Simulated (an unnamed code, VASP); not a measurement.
## TaAl5Au: VASP beside the unnamed code

```
Ta Al Au
1.0
     4.00001    0.00000    0.00000
     0.00000    4.00001    0.00000
     0.00000    0.00000    6.39616
Ta Al Au
1 5 1
Direct
  0.00000 0.00000 0.00000
  0.00000 0.50000 0.29802
  0.00000 0.50000 0.70198
  0.50000 0.00000 0.29802
  0.50000 0.00000 0.70198
  0.50000 0.50000 0.00000
  0.00000 0.00000 0.50000
```

Change from the starting cell: species swapped into the TiGa5Co type (P4/mmm, No. 123).

Alike in both runs: task relaxation of cell and atoms; functional PBE; k mesh 4 × 4 × 4; occupations gaussian, width 0.1 eV; no spin polarisation.

|  | VASP | unnamed code |
| --- | --- | --- |
| version | VASP 6.6.1 | unnamed code |
| potentials or method | VASP PAW PBE potentials, release 64 (Ta_sv_GW, Al, Au_sv_GW) | scalar-relativistic, plane waves, PAW |
| plane-wave cutoff (eV) | 540 | 420 |
| valence electrons in the cell | 47 | 47 |

The unnamed code gave:

```
gap on the k mesh at the Fermi level, each at its own relaxed structure (eV)  : none
relaxed volume (Å³/atom)                                                      : 17.33
relaxed length of the cell vector where the two differ most in proportion (Å) : 6.763
```

**Question.** Estimate VASP's values.

**Answer.** gap on the k mesh at the Fermi level, each at its own relaxed structure (eV): none; relaxed volume (Å³/atom): 17.24; relaxed length of the cell vector where the two differ most in proportion (Å): 7.884.

A gap of «none» marks a metal or a gap that the smearing closes. One of these differences is far larger than is usual between the two programs; its cause wasn't traced.

The k mesh is coarse, so the values compare programs but aren't converged. Neither program's run includes spin-orbit coupling. Noted on VASP's run: the volume moved by over 15 %.

Cost of the runs:

- unnamed code: 24 s of wall time on 1 thread of an Arm Neoverse V2, started by `dft run input.yaml --threads 1 --pin off --max-ram 2048MiB --backend cpu --events-out ev --progress --plain --runs-dir out`.

Each time is that of a single run on a shared host, so it is rough. The unnamed code's time covers its whole relaxation, of 7 steps. The unnamed code was a development build.
